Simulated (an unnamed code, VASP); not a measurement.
**PbS in VASP and in the unnamed code**

```
Pb S
1.0
     2.07995   -5.99130    0.00000
     2.07995    5.99130    0.00000
     0.00000    0.00000    4.27932
Pb S
2 2
Direct
  0.13056 0.86944 0.25000
  0.86944 0.13056 0.75000
  0.35480 0.64520 0.25000
  0.64520 0.35480 0.75000
```

Alike in both runs: functional HSE06; k mesh 4 × 4 × 4; occupations fermi-dirac, width 0.05 eV; no spin polarisation.

|  | VASP | unnamed code |
| --- | --- | --- |
| version | VASP 6.6.1 | unnamed code |
| potentials or method | VASP PAW PBE potentials, release 64 (Pb_d, S) | unnamed-code PAW |
| plane-wave cutoff (eV) | 520 | 420 |
| valence electrons in the cell | 40 | 40 |
| task | single point | band structure |

|  | VASP | unnamed code | unnamed code less VASP |
| --- | --- | --- | --- |
| gap on the k mesh at the Fermi level (eV) | 1.84 | 1.84 | +0.001 |
| least direct gap on the mesh (eV) | 2.28 | 2.28 | +0.001 |
| pressure (GPa) | -0.5 | -0.4 | +0.09 |
| traceless stress, the component that is largest in VASP (GPa) | -0.21 | -0.20 | +0.010 |
| rms of the force components (eV/Å) | 0.073 | 0.072 | -0.0009 |

Atom by atom the forces differ by 0.002 eV/Å (rms over components).

Spin-orbit coupling is off throughout. Noted on the unnamed code's run: the k mesh misses the band edges, so the gap on the mesh is wider than the one along the path.

Time and hardware:

- unnamed code: 6.4 min of wall time on 2 threads of an AMD EPYC 7B13 (Zen 3), started by `dft run input.yaml --threads 2 --pin off --max-ram 5632MiB --backend cpu --events-out ev --progress --plain --runs-dir out`.

Each time is that of a single run on a host shared with other jobs, which can slow it. A run may also have computed things that aren't shown. The unnamed code was a development build.
